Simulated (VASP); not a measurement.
# KZr2 (Fd-3m) in VASP: notebook

The runs below take KZr2 through single point, relaxation of cell and atoms, with PBE.

Everything below comes from runs of VASP 6.6.1. Logs are shortened: lines on timing, memory, paths and dates and some standing lists are left out, and cuts for length are marked.

## Step 1: The cell of the first run

The structure is cubic, space group Fd-3m (No. 227). The conventional cell has a = 9.006 Å, b = 9.006 Å, c = 9.006 Å, α = 90.00°, β = 90.00°, γ = 90.00°. Within 4.9 Å of K (site symmetry -43m) lie 12 Zr at 3.73 Å and 4 K at 3.90 Å. Within 4.2 Å of Zr (site symmetry -3m) lie 6 Zr at 3.18 Å and 6 K at 3.73 Å.

## Step 2: Single point, PBE

The input, INCAR:

```
ALGO     = Normal         # electronic algorithm
EDIFF    = 1E-6           # SCF threshold, eV
ENCUT    = 520            # plane-wave cutoff, eV
GGA      = PE             # functional
ISIF     = 2              # what is computed and relaxed
ISMEAR   = 0              # smearing method
LASPH    = True           # aspherical terms in the spheres
LCHARG   = True           # write CHGCAR
LELF     = True           # ELF
LREAL    = False          # projectors in reciprocal space
LVHAR    = True         
LWAVE    = False          # write WAVECAR
NBANDS   = 42             # bands
NELM     = 80             # most SCF steps
PREC     = Accurate       # precision mode
SIGMA    = 0.1            # smearing width, eV
```

The input, KPOINTS:

```
k-points
0
Gamma
  4 4 4
```

The input, POSCAR:

```
KZr2
1.0
    0.0000000000      4.5030947460      4.5030947460
    4.5030947460      0.0000000000      4.5030947460
    4.5030947460      4.5030947460      0.0000000000
K Zr
2 4
Direct
    0.0000000000      0.0000000000      0.0000000000
    0.2500000000      0.2500000000      0.2500000000
    0.6250000000      0.6250000000      0.6250000000
    0.1250000000      0.6250000000      0.6250000000
    0.6250000000      0.6250000000      0.1250000000
    0.6250000000      0.1250000000      0.6250000000
```

Potentials or basis: VASP PAW PBE potentials, release 64 (K_sv, Zr_sv).

Launch:

```
> cat potpaw_PBE.64/K_sv/POTCAR potpaw_PBE.64/Zr_sv/POTCAR > POTCAR
> mpirun -np 1 vasp_std > vasp.out
```

OUTCAR:

```text
EDIFF = 1E-6
   ENCUT = 520
   GGA = PE
   ISIF = 2
   ISMEAR = 0
   LASPH = True
   LREAL = False
   NELM = 80
   PREC = Accurate

 ion  position               nearest neighbor table
   1  0.000  0.000  0.000-   3 3.73   5 3.73   3 3.73   5 3.73   3 3.73   4 3.73   6 3.73   4 3.73
                             5 3.73   6 3.73   4 3.73   6 3.73
   2  0.250  0.250  0.250-   4 3.73   5 3.73   6 3.73   3 3.73   4 3.73   6 3.73   3 3.73   5 3.73
                             3 3.73   5 3.73   4 3.73   6 3.73
   3  0.625  0.625  0.625-   4 3.18   5 3.18   6 3.18   5 3.18   6 3.18   4 3.18   1 3.73   2 3.73
                             1 3.73   2 3.73   1 3.73   2 3.73
   4  0.125  0.625  0.625-   3 3.18   5 3.18   6 3.18   3 3.18   5 3.18   6 3.18   2 3.73   2 3.73
                             1 3.73   1 3.73   2 3.73   1 3.73
   5  0.625  0.625  0.125-   3 3.18   3 3.18   4 3.18   6 3.18   6 3.18   4 3.18   1 3.73   2 3.73
                             1 3.73   2 3.73   1 3.73   2 3.73
   6  0.625  0.125  0.625-   3 3.18   5 3.18   3 3.18   4 3.18   5 3.18   4 3.18   2 3.73   2 3.73
                             1 3.73   1 3.73   1 3.73   2 3.73

  LATTYP: Found a face centered cubic cell.
 ALAT       =     9.0061894920

  Lattice vectors:

 A1 = (   0.0000000000,   4.5030947460,   4.5030947460)
 A2 = (   4.5030947460,   0.0000000000,   4.5030947460)
 A3 = (   4.5030947460,   4.5030947460,   0.0000000000)

Analysis of symmetry for initial positions (statically):
=====================================================================
 Subroutine PRICEL returns:
 Original cell was already a primitive cell.

 Routine SETGRP: Setting up the symmetry group for a
 face centered cubic supercell.

 Subroutine GETGRP returns: Found 48 space group operations
 (whereof 24 operations were pure point group operations)
 out of a pool of 48 trial point group operations.

The static configuration has the point symmetry T_d .
 The point group associated with its full space group is O_h .

Analysis of symmetry for dynamics (positions and initial velocities):
=====================================================================
 Subroutine PRICEL returns:
 Original cell was already a primitive cell.

 Routine SETGRP: Setting up the symmetry group for a
 face centered cubic supercell.

 Subroutine GETGRP returns: Found 48 space group operations
 (whereof 24 operations were pure point group operations)
 out of a pool of 48 trial point group operations.

The dynamic configuration has the point symmetry T_d .
 The point group associated with its full space group is O_h .

[... 92 lines left out ...]
   NSW    =      0    number of steps for IOM
   IBRION =     -1    ionic relax: 0-MD 1-quasi-New 2-CG
   NFREE  =      0    steps in history (QN), initial steepest desc. (CG)
   ISIF   =      2    stress and relaxation
   ISYM   =      2    0-nonsym 1-usesym 2-fastsym
   POTIM  = 0.5000    time-step for ionic-motion
   TEBEG  =    0.0;   TEEND  =   0.0 temperature during run
   PSTRESS=    0.0 pullay stress
   NELECT =      66.0000    total number of electrons
   NUPDOWN=      -1.0000    fix difference up-down
   EMIN   =  10.00;   EMAX   =-10.00  energy-range for DOS
   EFERMI =   0.00;   METHOD = LEGACY
   ISMEAR =     0;   SIGMA  =   0.10  broadening in eV -4-tet -1-fermi 0-gaus
   EFERMI_NEDOS =   21; number of points for ismear=-14 and -15
   IALGO  =     38    algorithm
   IMIX   =      4    mixing-type and parameters
     AMIX     =   0.40;   BMIX     =  1.00
     AMIX_MAG =   1.60;   BMIX_MAG =  1.00
  volume/ion in A,a.u.               =      30.44       205.40
  Fermi-wavevector in a.u.,A,eV,Ry     =   1.166098  2.203606 18.500993  1.359785
  Thomas-Fermi vector in A             =   2.302616
   LORBIT       =      0    0 simple, 1 ext, 2 COOP (PROOUT), +10 PAW based schemes
   GGA     = PE    functional components
   LHFCALC =     F    Hartree Fock is set to
   AEXX    =    0.0000 exact exchange contribution
   IVDW    =     0    specifies the selected vdW correction
   LEPSILON=     F    determine dielectric tensor
   LRPA    =     F    only Hartree local field effects (RPA)
 non-spin polarized calculation
 Gauss-broadening in eV      SIGMA  =   0.10
  energy-cutoff  :      520.00
  volume of cell :      182.63
 maximum number of plane-waves:      4957
   NGX = 23   NGY = 23   NGZ = 23

 number of electron      66.0000001 magnetization

 Free energy of the ion-electron system (eV)
  ---------------------------------------------------
  ext. energy  EPLUGINS =         0.00000000
  ---------------------------------------------------
  free energy    TOTEN  =       -30.24855214 eV

  energy without entropy =      -30.18924690  energy(sigma->0) =      -30.21889952

 E-fermi :   4.6037     XC(G=0):  -9.2745

 val. band max:        4.6029749716   @ k =   0.2500   0.2500   0.0000
 cond. band min:       4.6145315485   @ k =  -0.2500   0.2500   0.0000
 fundamental gap:      0.0115565769
 Fermi energy:         4.6037244144

 k-point     1 :       0.0000    0.0000    0.0000
  band No.  band energies     occupation
      1     -44.2624      2.00000
      2     -44.1635      2.00000
      3     -44.1635      2.00000
      4     -44.1635      2.00000
      5     -25.5390      2.00000
      6     -25.5062      2.00000
[... 349 lines left out ...]
     41       6.3685      0.00000
     42       6.4592      0.00000

------------------------ aborting loop because EDIFF is reached ----------------------------------------

  FORCE on cell =-STRESS in cart. coord.  units (eV):
  Direction    XX          YY          ZZ          XY          YZ          ZX
  --------------------------------------------------------------------------------------
  -------------------------------------------------------------------------------------
  Total        0.1633616      0.1633616      0.1633616      0.0000000      0.0000000      0.0000000
  in kB        1.4331685      1.4331685      1.4331685      0.0000000      0.0000000      0.0000000
  external PRESSURE =       1.4331685 kB  Pullay stress =       0.0000000 kB

 VOLUME and BASIS-vectors are now :
 -----------------------------------------------------------------------------
  energy-cutoff  :      520.00
  volume of cell :      182.63
      direct lattice vectors                 reciprocal lattice vectors
     0.000000000  4.503094746  4.503094746    -0.111034750  0.111034750  0.111034750
     4.503094746  0.000000000  4.503094746     0.111034750 -0.111034750  0.111034750
     4.503094746  4.503094746  0.000000000     0.111034750  0.111034750 -0.111034750

 POSITION                                       TOTAL-FORCE (eV/Angst)
 -----------------------------------------------------------------------------------
      0.00000      0.00000      0.00000        -0.000000      0.000000     -0.000000
      2.25155      2.25155      2.25155         0.000000     -0.000000      0.000000
      5.62887      5.62887      5.62887        -0.000000     -0.000000     -0.000000
      5.62887      3.37732      3.37732        -0.000000     -0.000000     -0.000000
      3.37732      3.37732      5.62887        -0.000000     -0.000000     -0.000000
      3.37732      5.62887      3.37732        -0.000000     -0.000000      0.000000
 -----------------------------------------------------------------------------------
    total drift:                                0.000000      0.000000     -0.000000

  FREE ENERGIE OF THE ION-ELECTRON SYSTEM (eV)
  ---------------------------------------------------
  free  energy   TOTEN  =       -30.2485521424 eV

  energy  without entropy=      -30.1892468985  energy(sigma->0) =      -30.21889952
```

OSZICAR:

```text
N       E                     dE             d eps       ncg     rms          rms(c)
DAV:   1     0.674572827441E+03    0.67457E+03   -0.33251E+04   672   0.151E+03
DAV:   2     0.283449267341E+02   -0.64623E+03   -0.63074E+03   748   0.450E+02
DAV:   3    -0.252576671130E+02   -0.53603E+02   -0.51694E+02  1080   0.993E+01
DAV:   4    -0.310471248840E+02   -0.57895E+01   -0.56797E+01  1048   0.272E+01
DAV:   5    -0.314661974433E+02   -0.41907E+00   -0.41801E+00   934   0.578E+00    0.177E+01
DAV:   6    -0.303278767417E+02    0.11383E+01   -0.21964E+00   792   0.704E+00    0.762E+00
DAV:   7    -0.302341047519E+02    0.93772E-01   -0.10170E+00   944   0.415E+00    0.234E+00
DAV:   8    -0.302510202348E+02   -0.16915E-01   -0.16863E-01   862   0.189E+00    0.370E-01
DAV:   9    -0.302487898165E+02    0.22304E-02   -0.12674E-02   854   0.478E-01    0.205E-01
DAV:  10    -0.302485418266E+02    0.24799E-03   -0.91107E-04   960   0.127E-01    0.121E-01
DAV:  11    -0.302485562811E+02   -0.14455E-04   -0.20939E-04   830   0.100E-01    0.211E-02
DAV:  12    -0.302485524889E+02    0.37922E-05   -0.21443E-05   928   0.222E-02    0.685E-03
DAV:  13    -0.302485521424E+02    0.34652E-06   -0.15410E-06   534   0.722E-03
   1 F= -.30248552E+02 E0= -.30218900E+02  d E =-.593052E-01
```

It took 46 s on 1 thread of Oxide Virtual Turin-like, shared host; peak memory 0.29 GiB.

What came out:

```yaml
Free_energy: -30.2486 eV
Pressure: 0.1 GPa
Band_gap_on_the_k_mesh: zero (bands 33 and 34 overlap by 0.51 eV)
```

## Step 3: Relaxation of cell and atoms, PBE

This run uses another cell than the first one, of 23.25 Å³/atom.

The input, INCAR:

```
SYSTEM = KZr2
ALGO = Normal
EDIFF = 1E-7
EDIFFG = -0.04
ENCUT = 600
GGA = PE
IBRION = 2
ISIF = 3
ISMEAR = 0
LASPH = .True.
LCHARG = .False.
LREAL = .False.
LWAVE = .False.
NELM = 60
NSW = 90
PREC = Accurate
SIGMA = 0.1
```

The input, KPOINTS:

```
k-points
0
Gamma
  4 4 4
  0 0 0
```

POSCAR: that of step 2 with these lines changed.

```diff
@@ -2,5 +2,5 @@
 1.0
-    0.0000000000      4.5030947460      4.5030947460
-    4.5030947460      0.0000000000      4.5030947460
-    4.5030947460      4.5030947460      0.0000000000
+    0.0000000000      4.1161274394      4.1161274394
+    4.1161274394      0.0000000000      4.1161274394
+    4.1161274394      4.1161274394      0.0000000000
 K Zr
```

Potentials or basis: VASP PAW PBE potentials, release 64 (K_sv, Zr_sv).

Launch:

```
> cat potpaw_PBE.64/K_sv/POTCAR potpaw_PBE.64/Zr_sv/POTCAR > POTCAR
> mpirun -np 1 vasp_std > vasp.out
```

It took 2.3 min on 1 thread of Oxide Virtual Turin-like, shared host; peak memory 0.32 GiB.

It converged, with:

- Free energy: -30.2352 eV
- Relaxed volume: 30.51 Å³/atom
- Relaxed cell: a = 6.373 Å, b = 6.373 Å, c = 6.373 Å, α = 60.00°, β = 60.00°, γ = 60.00°
- Space group after relaxing (to 0.1 Å): Fd-3m (No. 227)
- Energy gained by relaxing: 295.7 meV/atom
- Ionic steps: 3
- Pressure after relaxing: 0.1 GPa
- Band gap on the k mesh: zero (bands 33 and 34 overlap by 0.51 eV)

The path:
| step | energy change (eV) | largest force (eV/Å) | pressure (GPa) | volume (Å³) |
| --- | --- | --- | --- | --- |
| 1 | 0.0000 | 0.0000 | 15.28 | 139.48 |
| 2 | -1.7531 | 0.0000 | -1.14 | 189.18 |
| 3 | -1.7742 | 0.0000 | 0.06 | 183.07 |

Final structure:
```
K Zr
1.0
     0.00000    4.50673    4.50673
     4.50673    0.00000    4.50673
     4.50673    4.50673    0.00000
K Zr
2 4
Direct
  0.00000 0.00000 0.00000
  0.25000 0.25000 0.25000
  0.62500 0.62500 0.62500
  0.12500 0.62500 0.62500
  0.62500 0.62500 0.12500
  0.62500 0.12500 0.62500
```

Levels at points of the mesh, in eV from the Fermi level:
```
           k point  band 31  band 32  band 33  band 34  band 35  band 36  band 37  band 38
(0.00, 0.00, 0.00)    -0.62    -0.62    -0.32    -0.32     1.70     1.70     1.70     2.30
(0.50, 0.00, 0.00)    -0.02    -0.02     0.17     0.32     0.46     0.46     0.58     0.58
(0.50, 0.50, 0.00)    -0.36    -0.36    -0.34    -0.34     0.26     0.26     0.75     0.75
```

Caveat: the volume moved by over 15 % at a fixed basis, so the end points are rough.
